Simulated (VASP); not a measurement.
# K2F (Fd-3m) in VASP: a series of runs

K2F is run at these levels: PBE; tasks: single point, relaxation of cell and atoms.

Everything below comes from runs of VASP 6.6.1. Logs are shortened: lines on timing, memory, paths and dates and some standing lists are left out, and cuts for length are marked.

**1. The cell of the first run**

It takes space group Fd-3m (No. 227, cubic). The conventional cell has a = 8.731 Å, b = 8.731 Å, c = 8.731 Å, α = 90.00°, β = 90.00°, γ = 90.00°. Within 4.1 Å of K (site symmetry -3m) lie 6 K at 3.09 Å and 6 F at 3.62 Å. Within 4.8 Å of F (site symmetry -43m) lie 12 K at 3.62 Å and 4 F at 3.78 Å.

The cell was generated, and may not be a known phase.

**2. Single point, PBE**

Input file INCAR:

```
PREC     = Accurate       # precision mode
ENCUT    = 520            # plane-wave cutoff, eV
EDIFF    = 1E-7           # SCF threshold, eV
ISMEAR   = 0              # smearing method
SIGMA    = 0.1            # smearing width, eV
LREAL    = False          # projectors in reciprocal space
LASPH    = True           # aspherical terms in the spheres
NELM     = 80             # most SCF steps
ALGO     = Normal         # electronic algorithm
ISIF     = 2              # what is computed and relaxed
LWAVE    = False          # write WAVECAR
LCHARG   = False          # write CHGCAR
GGA      = PE             # functional
NBANDS   = 34             # bands
```

Input file KPOINTS:

```
regular mesh
0
Gamma
  4 4 4
```

Input file POSCAR:

```
K2F
1.0
    0.0000000000      4.3653428700      4.3653428700
    4.3653428700      0.0000000000      4.3653428700
    4.3653428700      4.3653428700      0.0000000000
K F
4 2
Direct
    0.6250000000      0.6250000000      0.6250000000
    0.1250000000      0.6250000000      0.6250000000
    0.6250000000      0.1250000000      0.6250000000
    0.6250000000      0.6250000000      0.1250000000
    0.0000000000      0.0000000000      0.0000000000
    0.2500000000      0.2500000000      0.2500000000
```

Potentials or basis: VASP PAW PBE potentials, release 64 (K_sv, F).

Started as:

```sh
> cat potpaw_PBE.64/K_sv/POTCAR potpaw_PBE.64/F/POTCAR > POTCAR
> mpirun -np 1 vasp_std > vasp.out
```

OUTCAR:

```text
PREC = Accurate
   ENCUT = 520
   EDIFF = 1E-7
   ISMEAR = 0
   LREAL = False
   LASPH = True
   NELM = 80
   ISIF = 2
   GGA = PE

 ion  position               nearest neighbor table
   1  0.625  0.625  0.625-   2 3.09   3 3.09   4 3.09   4 3.09   3 3.09   2 3.09
   2  0.125  0.625  0.625-   1 3.09   4 3.09   3 3.09   1 3.09   3 3.09   4 3.09
   3  0.625  0.125  0.625-   1 3.09   4 3.09   1 3.09   2 3.09   4 3.09   2 3.09
   4  0.625  0.625  0.125-   1 3.09   1 3.09   2 3.09   3 3.09   3 3.09   2 3.09
   5  0.000  0.000  0.000-
   6  0.250  0.250  0.250-

  LATTYP: Found a face centered cubic cell.
 ALAT       =     8.7306857400

  Lattice vectors:

 A1 = (   0.0000000000,   4.3653428700,   4.3653428700)
 A2 = (   4.3653428700,   0.0000000000,   4.3653428700)
 A3 = (   4.3653428700,   4.3653428700,   0.0000000000)

Analysis of symmetry for initial positions (statically):
=====================================================================
 Subroutine PRICEL returns:
 Original cell was already a primitive cell.

 Routine SETGRP: Setting up the symmetry group for a
 face centered cubic supercell.

 Subroutine GETGRP returns: Found 48 space group operations
 (whereof 24 operations were pure point group operations)
 out of a pool of 48 trial point group operations.

The static configuration has the point symmetry T_d .
 The point group associated with its full space group is O_h .

Analysis of symmetry for dynamics (positions and initial velocities):
=====================================================================
 Subroutine PRICEL returns:
 Original cell was already a primitive cell.

 Routine SETGRP: Setting up the symmetry group for a
 face centered cubic supercell.

 Subroutine GETGRP returns: Found 48 space group operations
 (whereof 24 operations were pure point group operations)
 out of a pool of 48 trial point group operations.

The dynamic configuration has the point symmetry T_d .
 The point group associated with its full space group is O_h .

 Subroutine INISYM returns: Found 48 space group operations
 (whereof 24 operations are pure point group operations),
 and found     1 'primitive' translations

----------------------------------------------------------------------------------------

                                     Primitive cell

  volume of cell :     166.3739

  direct lattice vectors                    reciprocal lattice vectors
     0.000000000  4.365342870  4.365342870    -0.114538540  0.114538540  0.114538540
     4.365342870  0.000000000  4.365342870     0.114538540 -0.114538540  0.114538540
     4.365342870  4.365342870  0.000000000     0.114538540  0.114538540 -0.114538540

  length of vectors
     6.173527091  6.173527091  6.173527091     0.198386571  0.198386571  0.198386571

  position of ions in fractional coordinates (direct lattice)
     0.625000000  0.625000000  0.625000000
     0.125000000  0.625000000  0.625000000
     0.625000000  0.125000000  0.625000000
     0.625000000  0.625000000  0.125000000
     0.000000000  0.000000000  0.000000000
     0.250000000  0.250000000  0.250000000

  ion indices of the primitive-cell ions
   primitive index   ion index
                 1           1
                 2           2
                 3           3
                 4           4
                 5           5
                 6           6

----------------------------------------------------------------------------------------

 KPOINTS: regular mesh

Automatic generation of k-mesh.
 Grid dimensions read from file:
 generate k-points for:    4    4    4

 Generating k-lattice:

  Cartesian coordinates                     Fractional coordinates (reciprocal lattice)
    -0.028634635  0.028634635  0.028634635     0.250000000  0.000000000  0.000000000
     0.028634635 -0.028634635  0.028634635     0.000000000  0.250000000  0.000000000
     0.028634635  0.028634635 -0.028634635     0.000000000  0.000000000  0.250000000

  Length of vectors
     0.049596643  0.049596643  0.049596643

  Shift w.r.t. Gamma in fractional coordinates (k-lattice)
     0.000000000  0.000000000  0.000000000

 Subroutine IBZKPT returns following result:
 ===========================================

 Found      8 irreducible k-points:

 Following reciprocal coordinates:
            Coordinates               Weight
  0.000000  0.000000  0.000000      1.000000
  0.250000  0.000000  0.000000      8.000000
  0.500000  0.000000  0.000000      4.000000
  0.250000  0.250000  0.000000      6.000000
  0.500000  0.250000  0.000000     24.000000
 -0.250000  0.250000  0.000000     12.000000
  0.500000  0.500000  0.000000      3.000000
 -0.250000  0.500000  0.250000      6.000000
   k-points           NKPTS =      8   k-points in BZ     NKDIM =      8   number of bands    NBANDS=     34
   number of dos      NEDOS =    301   number of ions     NIONS =      6
   total plane-waves  NPLWV = 110592
   dimension x,y,z NGX =    48 NGY =   48 NGZ =   48
   dimension x,y,z NGXF=    96 NGYF=   96 NGZF=   96
   ions per type =               4   2
   NGX,Y,Z   is equivalent  to a cutoff of  12.93, 12.93, 12.93 a.u.
   NGXF,Y,Z  is equivalent  to a cutoff of  25.85, 25.85, 25.85 a.u.
 SYSTEM =  unknown system
   PREC   = accura    normal or accurate (medium, high low for compatibility)
   ISTART =      0    job   : 0-new  1-cont  2-samecut
   ICHARG =      2    charge: 1-file 2-atom 10-const
   ISPIN  =      1    spin polarized calculation?
   LNONCOLLINEAR =      F non collinear calculations
   LSORBIT =      F    spin-orbit coupling
   LASPH  =      T    aspherical Exc in radial PAW
   ENCUT  =  520.0 eV  38.22 Ry    6.18 a.u.  11.48 11.48 11.48*2*pi/ulx,y,z
   NELM   =     80;   NELMIN=  2; NELMDL= -5     # of ELM steps
   EDIFF  = 0.1E-06   stopping-criterion for ELM
   LREAL  =      F    real-space projection
   EDIFFG = 0.1E-05   stopping-criterion for IOM
   NSW    =      0    number of steps for IOM
   IBRION =     -1    ionic relax: 0-MD 1-quasi-New 2-CG
   NFREE  =      0    steps in history (QN), initial steepest desc. (CG)
   ISIF   =      2    stress and relaxation
   ISYM   =      2    0-nonsym 1-usesym 2-fastsym
   POTIM  = 0.5000    time-step for ionic-motion
   TEBEG  =    0.0;   TEEND  =   0.0 temperature during run
   PSTRESS=    0.0 pullay stress
   NELECT =      50.0000    total number of electrons
   NUPDOWN=      -1.0000    fix difference up-down
   EMIN   =  10.00;   EMAX   =-10.00  energy-range for DOS
   EFERMI =   0.00;   METHOD = LEGACY
   ISMEAR =     0;   SIGMA  =   0.10  broadening in eV -4-tet -1-fermi 0-gaus
   EFERMI_NEDOS =   21; number of points for ismear=-14 and -15
   IALGO  =     38    algorithm
   IMIX   =      4    mixing-type and parameters
     AMIX     =   0.40;   BMIX     =  1.00
     AMIX_MAG =   1.60;   BMIX_MAG =  1.00
  volume/ion in A,a.u.               =      27.73       187.12
  Fermi-wavevector in a.u.,A,eV,Ry     =   1.096570  2.072217 16.360548  1.202466
  Thomas-Fermi vector in A             =   2.232915
   LORBIT       =      0    0 simple, 1 ext, 2 COOP (PROOUT), +10 PAW based schemes
   GGA     = PE    functional components
   LHFCALC =     F    Hartree Fock is set to
   AEXX    =    0.0000 exact exchange contribution
   IVDW    =     0    specifies the selected vdW correction
   LEPSILON=     F    determine dielectric tensor
   LRPA    =     F    only Hartree local field effects (RPA)
 non-spin polarized calculation
 Gauss-broadening in eV      SIGMA  =   0.10
  energy-cutoff  :      520.00
  volume of cell :      166.37
 maximum number of plane-waves:      4520
 NGX is ok and might be reduce to    48

 number of electron      49.9999988 magnetization

 Free energy of the ion-electron system (eV)
  ---------------------------------------------------
  ext. energy  EPLUGINS =         0.00000000
  ---------------------------------------------------
  free energy    TOTEN  =       -10.99693525 eV

  energy without entropy =      -10.98598505  energy(sigma->0) =      -10.99146015

 E-fermi :   2.5715     XC(G=0):  -7.5559

 val. band max:        2.5224728259   @ k =   0.2500   0.0000   0.0000
 cond. band min:       2.6081270442   @ k =   0.5000   0.5000   0.0000
 fundamental gap:      0.0856542184
 Fermi energy:         2.5714563198

 k-point     1 :       0.0000    0.0000    0.0000
  band No.  band energies     occupation
      1     -31.4323      2.00000
      2     -31.0734      2.00000
      3     -31.0734      2.00000
      4     -31.0734      2.00000
      5     -20.2853      2.00000
      6     -20.2496      2.00000
[... 26 lines left out ...]
     33       4.9493      0.00000
     34       4.9493      0.00000

 k-point     2 :       0.2500    0.0000    0.0000
  band No.  band energies     occupation
      1     -31.3963      2.00000
      2     -31.1130      2.00000
      3     -31.0736      2.00000
      4     -31.0736      2.00000
      5     -20.2828      2.00000
      6     -20.2532      2.00000
[... 26 lines left out ...]
     33       5.1624      0.00000
     34       5.1624      0.00000

 k-point     3 :       0.5000    0.0000    0.0000
  band No.  band energies     occupation
      1     -31.3456      2.00000
      2     -31.1673      2.00000
      3     -31.0739      2.00000
      4     -31.0739      2.00000
      5     -20.2783      2.00000
      6     -20.2585      2.00000
[... 26 lines left out ...]
     33       5.2077      0.00000
     34       5.5119      0.00000

 k-point     4 :       0.2500    0.2500    0.0000
  band No.  band energies     occupation
      1     -31.3819      2.00000
      2     -31.1283      2.00000
      3     -31.0739      2.00000
      4     -31.0739      2.00000
      5     -20.2815      2.00000
      6     -20.2550      2.00000
[... 26 lines left out ...]
     33       4.9643      0.00000
     34       5.3469      0.00000

 k-point     5 :       0.5000    0.2500    0.0000
  band No.  band energies     occupation
      1     -31.3201      2.00000
      2     -31.1936      2.00000
      3     -31.0742      2.00000
      4     -31.0741      2.00000
      5     -20.2755      2.00000
      6     -20.2616      2.00000
[... 26 lines left out ...]
     33       5.1211      0.00000
     34       5.2010      0.00000

 k-point     6 :      -0.2500    0.2500    0.0000
  band No.  band energies     occupation
      1     -31.3458      2.00000
      2     -31.1668      2.00000
      3     -31.0742      2.00000
      4     -31.0739      2.00000
      5     -20.2781      2.00000
      6     -20.2588      2.00000
[... 26 lines left out ...]
     33       5.2290      0.00000
     34       5.2964      0.00000

 k-point     7 :       0.5000    0.5000    0.0000
  band No.  band energies     occupation
      1     -31.2573      2.00000
      2     -31.2573      2.00000
      3     -31.0743      2.00000
      4     -31.0743      2.00000
      5     -20.2686      2.00000
      6     -20.2686      2.00000
[... 26 lines left out ...]
     33       4.8028      0.00000
     34       4.8028      0.00000

 k-point     8 :      -0.2500    0.5000    0.2500
  band No.  band energies     occupation
      1     -31.2573      2.00000
      2     -31.2573      2.00000
      3     -31.0743      2.00000
      4     -31.0743      2.00000
      5     -20.2688      2.00000
      6     -20.2688      2.00000
[... 26 lines left out ...]
     33       4.9086      0.00000
     34       4.9086      0.00000

------------------------ aborting loop because EDIFF is reached ----------------------------------------

  FORCE on cell =-STRESS in cart. coord.  units (eV):
  Direction    XX          YY          ZZ          XY          YZ          ZX
  --------------------------------------------------------------------------------------
  -------------------------------------------------------------------------------------
  Total        5.4604918      5.4604918      5.4604918      0.0000000      0.0000000     -0.0000000
  in kB       52.5844419     52.5844419     52.5844419      0.0000000      0.0000000     -0.0000000
  external PRESSURE =      52.5844419 kB  Pullay stress =       0.0000000 kB

 VOLUME and BASIS-vectors are now :
 -----------------------------------------------------------------------------
  energy-cutoff  :      520.00
  volume of cell :      166.37
      direct lattice vectors                 reciprocal lattice vectors
     0.000000000  4.365342870  4.365342870    -0.114538540  0.114538540  0.114538540
     4.365342870  0.000000000  4.365342870     0.114538540 -0.114538540  0.114538540
     4.365342870  4.365342870  0.000000000     0.114538540  0.114538540 -0.114538540

 POSITION                                       TOTAL-FORCE (eV/Angst)
 -----------------------------------------------------------------------------------
      5.45668      5.45668      5.45668        -0.000000      0.000000     -0.000000
      5.45668      3.27401      3.27401        -0.000000      0.000000     -0.000000
      3.27401      5.45668      3.27401        -0.000000      0.000000     -0.000000
      3.27401      3.27401      5.45668        -0.000000      0.000000     -0.000000
      0.00000      0.00000      0.00000         0.000000     -0.000000     -0.000000
      2.18267      2.18267      2.18267         0.000000      0.000000      0.000000
 -----------------------------------------------------------------------------------
    total drift:                                0.000000      0.000000     -0.000000

  FREE ENERGIE OF THE ION-ELECTRON SYSTEM (eV)
  ---------------------------------------------------
  free  energy   TOTEN  =       -10.9969352456 eV

  energy  without entropy=      -10.9859850479  energy(sigma->0) =      -10.99146015
```

It took 28 s on 1 thread of Intel Xeon 6975P-C (Granite Rapids), shared host; peak memory 0.31 GiB.

Results:

| Item | Value |
| --- | --- |
| Free energy | -10.9969 eV |
| Pressure | 5.3 GPa |
| Band gap on the k mesh | zero (bands 25 and 26 overlap by 0.65 eV) |

Caveat: the cell stands under pressure.

**3. Single point, PBE**

This run uses another cell than the first one, of 43.85 Å³/atom.

Input file INCAR:

```
SYSTEM = K2F
PREC = Accurate
ENCUT = 520
EDIFF = 1E-7
ISMEAR = 0
SIGMA = 0.1
LREAL = .False.
LASPH = .True.
NELM = 80
ALGO = Normal
ISIF = 2
LWAVE = .False.
LCHARG = .True.
GGA = PE
LELF = .True.
LVHAR = .True.
NBANDS = 34
```

Input file KPOINTS:

```
regular mesh
0
Gamma
  4 4 4
  0 0 0
```

Changes to POSCAR since step 2:

```diff
@@ -2,5 +2,5 @@
 1.0
-    0.0000000000      4.3653428700      4.3653428700
-    4.3653428700      0.0000000000      4.3653428700
-    4.3653428700      4.3653428700      0.0000000000
+    0.0000000000      5.0859061213      5.0859061213
+    5.0859061213      0.0000000000      5.0859061213
+    5.0859061213      5.0859061213      0.0000000000
 K F
```

Potentials or basis: VASP PAW PBE potentials, release 64 (K_sv, F).

Started as:

```sh
> cat potpaw_PBE.64/K_sv/POTCAR potpaw_PBE.64/F/POTCAR > POTCAR
> mpirun -np 1 vasp_std > vasp.out
```

OUTCAR:

```text
SYSTEM = K2F
   PREC = Accurate
   ENCUT = 520
   EDIFF = 1E-7
   ISMEAR = 0
   LREAL = .False.
   LASPH = .True.
   NELM = 80
   ISIF = 2
   GGA = PE

 ion  position               nearest neighbor table
   1  0.625  0.625  0.625-   2 3.60   3 3.60   4 3.60   4 3.60   3 3.60   2 3.60
   2  0.125  0.625  0.625-   1 3.60   4 3.60   3 3.60   1 3.60   3 3.60   4 3.60
   3  0.625  0.125  0.625-   1 3.60   4 3.60   1 3.60   2 3.60   4 3.60   2 3.60
   4  0.625  0.625  0.125-   1 3.60   1 3.60   2 3.60   3 3.60   3 3.60   2 3.60
   5  0.000  0.000  0.000-
   6  0.250  0.250  0.250-

  LATTYP: Found a face centered cubic cell.
 ALAT       =    10.1718122426
[... 483 lines left out ...]
  -------------------------------------------------------------------------------------
  Total        0.3165325      0.3165325      0.3165325      0.0000000     -0.0000000     -0.0000000
  in kB        1.9274980      1.9274980      1.9274980      0.0000000     -0.0000000     -0.0000000
  external PRESSURE =       1.9274980 kB  Pullay stress =       0.0000000 kB

 VOLUME and BASIS-vectors are now :
 -----------------------------------------------------------------------------
  energy-cutoff  :      520.00
  volume of cell :      263.11
      direct lattice vectors                 reciprocal lattice vectors
     0.000000000  5.085906121  5.085906121    -0.098310898  0.098310898  0.098310898
     5.085906121  0.000000000  5.085906121     0.098310898 -0.098310898  0.098310898
     5.085906121  5.085906121  0.000000000     0.098310898  0.098310898 -0.098310898

 POSITION                                       TOTAL-FORCE (eV/Angst)
 -----------------------------------------------------------------------------------
      6.35738      6.35738      6.35738        -0.000000     -0.000000      0.000000
      6.35738      3.81443      3.81443        -0.000000     -0.000000      0.000000
      3.81443      6.35738      3.81443        -0.000000     -0.000000      0.000000
      3.81443      3.81443      6.35738        -0.000000     -0.000000      0.000000
      0.00000      0.00000      0.00000        -0.000000     -0.000000     -0.000000
      2.54295      2.54295      2.54295         0.000000      0.000000      0.000000
 -----------------------------------------------------------------------------------
    total drift:                               -0.000000      0.000000      0.000000

  FREE ENERGIE OF THE ION-ELECTRON SYSTEM (eV)
  ---------------------------------------------------
  free  energy   TOTEN  =       -12.3741468460 eV

  energy  without entropy=      -12.3589065816  energy(sigma->0) =      -12.36652671
```

stdout:

```text
POSCAR found type information on POSCAR K F
 POSCAR found :  2 types and       6 ions
 scaLAPACK will be used
 LDA part: xc-table for (Slater+PW92), standard interpolation
 POSCAR, INCAR and KPOINTS ok, starting setup
 FFT: planning ... GRIDC
 FFT: planning ... GRID_SOFT
 FFT: planning ... GRID
 WAVECAR not read
 entering main loop
```

Wall time 57 s (1 thread of Intel Xeon 6975P-C (Granite Rapids), shared host); peak memory 0.41 GiB.

Results:

* Free energy: -12.3741 eV
* Pressure: 0.2 GPa
* Band gap on the k mesh: zero (bands 25 and 26 overlap by 0.04 eV)

**4. Single point, PBE**

This run uses another cell than the first one, of 45.86 Å³/atom.

Input file INCAR:

```
SYSTEM = K2F
  PREC = Accurate
  ENCUT = 520
  EDIFF = 1E-6
  ISMEAR = 0
  SIGMA = 0.1
  LREAL = .False.
  LASPH = .True.
  NELM = 80
  ALGO = Normal
  ISIF = 2
  LWAVE = .False.
  LCHARG = .True.
  GGA = PE
  LELF = .True.
  LVHAR = .True.
  NBANDS = 34
```

Input file KPOINTS:

```
Automatic mesh
0
Gamma
  6 6 6
  0 0 0
```

Input file POSCAR:

```
K2F
1.0
    0.0000000000      5.1625086216      5.1625086216
    5.1625086216      0.0000000000      5.1625086216
    5.1625086216      5.1625086216      0.0000000000
K F
4 2
Direct
    0.1250000000      0.1250000000      0.1250000000
    0.6250000000      0.1250000000      0.1250000000
    0.1250000000      0.6250000000      0.1250000000
    0.1250000000      0.1250000000      0.6250000000
    0.5000000000      0.5000000000      0.5000000000
    0.7500000000      0.7500000000      0.7500000000
```

Started as:

```sh
> cat potpaw_PBE.64/K_sv/POTCAR potpaw_PBE.64/F/POTCAR > POTCAR
> mpirun -np 1 vasp_std > vasp.out
```

It took 1.7 min on 1 thread of Intel Xeon 6975P-C (Granite Rapids), shared host; peak memory 0.45 GiB.

The run converged. Its results:

- Free energy: -12.3970 eV
- Pressure: 0.0 GPa
- Band gap on the k mesh: zero (bands 25 and 26 overlap by 0.03 eV)

Levels at points of the mesh, in eV from the Fermi level:
```
           k point  band 23  band 24  band 25  band 26  band 27  band 28
(0.00, 0.00, 0.00)    -1.88    -1.88    -1.52     1.52     1.82     1.82
(0.50, 0.00, 0.00)    -1.87    -1.87    -0.62     0.53     1.99     1.99
(0.50, 0.50, 0.00)    -1.84    -1.84    -0.02    -0.02     2.11     2.11
```

[end of part 1 of 2]

The gap in the log of VASP goes by the Fermi energy; the results here count the filled bands.